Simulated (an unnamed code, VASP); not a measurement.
**Two plane-wave programs on TePb**

The input INCAR:

```
SYSTEM = TePb
  PREC = Accurate
  ENCUT = 500
  EDIFF = 1E-6
  ISMEAR = 0
  SIGMA = 0.02
  LREAL = .False.
  LASPH = .True.
  NELM = 120
  ALGO = Normal
  ISIF = 2
  LWAVE = .False.
  LCHARG = .True.
  LELF = .True.
  LVHAR = .True.
  NBANDS = 17
  GGA_COMPAT = .False.
```

KPOINTS

```
regular mesh
0
Gamma
  10 10 10
  0 0 0
```

Contents of POSCAR:

```
TePb
1.0
    0.0000000000      3.1904424814      3.1904424814
    3.1904424814      0.0000000000      3.1904424814
    3.1904424814      3.1904424814      0.0000000000
Pb Te
1 1
Direct
    0.0000000000      0.0000000000      0.0000000000
    0.5000000000      0.5000000000      0.5000000000
```

Input for the unnamed code:

```yaml
crystal:
  lattice:
    - [0.0, 3.1904424814, 3.1904424814]
    - [3.1904424814, 0.0, 3.1904424814]
    - [3.1904424814, 3.1904424814, 0.0]
  atoms:
    - { symbol: Pb, position: [0.0, 0.0, 0.0] }
    - { symbol: Te, position: [0.5, 0.5, 0.5] }
basis:
  ecutwfc: 420
kpoints:
  mp_grid: { grid: [10, 10, 10] }
  band_path:
    path:
      - [[0.0, 0.0, 0.0], [0.5, 0.0, 0.5], [0.625, 0.25, 0.625]]
      - [[0.375, 0.375, 0.75], [0.0, 0.0, 0.0], [0.5, 0.5, 0.5], [0.5, 0.25, 0.75], [0.5, 0.0, 0.5]]
    npoints: 10
hamiltonian:
  xc: lda
  pseudopotentials: { kind: paw, paw: { folder: soft_1 } }
scf:
  occupations: { method: gaussian, width: 0.02 }
  n_extra_bands: 7
output:
  forces: true
  stress: true
  eigenvalues: true
```

Alike in both runs: task single point; functional LDA; k mesh 10 × 10 × 10; occupations gaussian, width 0.02 eV; no spin polarisation.

|  | VASP | unnamed code |
| --- | --- | --- |
| version | VASP 6.6.1 | unnamed code |
| potentials or method | VASP PAW LDA potentials, release 64 (Pb_d, Te) | scalar-relativistic, plane waves, PAW |
| plane-wave cutoff (eV) | 500 | 420 |
| valence electrons in the cell | 20 | 30 |

The unnamed code gave:

| Quantity | Value |
| --- | --- |
| gap on the k mesh at the Fermi level (eV) | 0.58 |
| least direct gap on the mesh (eV) | 0.58 |
| pressure (GPa) | 0.0 |

Problem. Which values does VASP return?

Solution. gap on the k mesh at the Fermi level (eV): 0.55; least direct gap on the mesh (eV): 0.55; pressure (GPa): 0.1.

The unnamed code warns that its potentials were made for another functional, while VASP's fit it. LDA's correlation is that of Perdew and Zunger in VASP and of Perdew and Wang (1992) in the unnamed code. VASP's potentials hold 20 valence electrons a cell and the unnamed code's 30, so a difference there can come from the potentials and not from the codes.

Spin-orbit coupling is off throughout.

Time and hardware:

- unnamed code: 3 s of wall time on 4 threads of an Intel Xeon at 2.7 GHz, started by `dft run input.yaml --threads 4 --pin off --max-ram 12288MiB --backend cpu --events-out ev --progress --plain --runs-dir out`.

Each run was timed once on a host shared with other jobs, which can slow it. A time includes anything else that the run computed. The unnamed code was a development build.
